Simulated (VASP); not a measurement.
Runs of VASP 6.6.1 on Na2S. The structure is that of space group I4/mmm (No. 139), or close to it. The cells are those of the table. 

```csv
cell,gap on the mesh (eV),pressure (GPa)
"a = 4.821, b = 4.821, c = 5.018 Å, angles 58.6, 58.6, 62.7°, 3 atoms",1.89,-3.1
"a = 4.851, b = 4.851, c = 5.076 Å, angles 58.5, 58.5, 63.1°, 3 atoms",(b),-3.4
"a = 4.390, b = 4.390, c = 4.153 Å, angles 61.8, 61.8, 56.5°, 3 atoms",(c),(a)
"a = 4.791, b = 4.791, c = 4.961 Å, angles 58.8, 58.8, 62.4°, 3 atoms",1.97,-2.7
"a = 4.445, b = 4.445, c = 4.268 Å, angles 61.3, 61.3, 57.4°, 3 atoms",2.98,7.1
"a = 4.731, b = 4.731, c = 4.845 Å, angles 59.2, 59.2, 61.6°, 3 atoms",2.14,-1.9
```

Alike in all rows: task single point; level PBE; potentials or basis VASP PAW PBE potentials, release 64 (Na_pv, S); no spin polarisation; k mesh 6 × 6 × 6; cutoff (eV) 500; smearing gaussian 0.05 eV.

Task: Fill in the values left out.

Result: (a) 10.4; (b) 1.81; (c) 3.13.

Caveats: the cell stands under tension (at least some runs); the cell stands under pressure (at least some runs).

A k mesh can miss the band edges.

Run times: 6 timed runs behind this (PBE single point; inputs of 3 atoms) needed 16 to 34 s of wall time each (median 26 s), on one MPI rank of Intel Xeon Platinum 8488C (Sapphire Rapids). Launch command: `mpirun -np 1 vasp_std > vasp.out`. The hosts were shared with other jobs, which can slow a run.
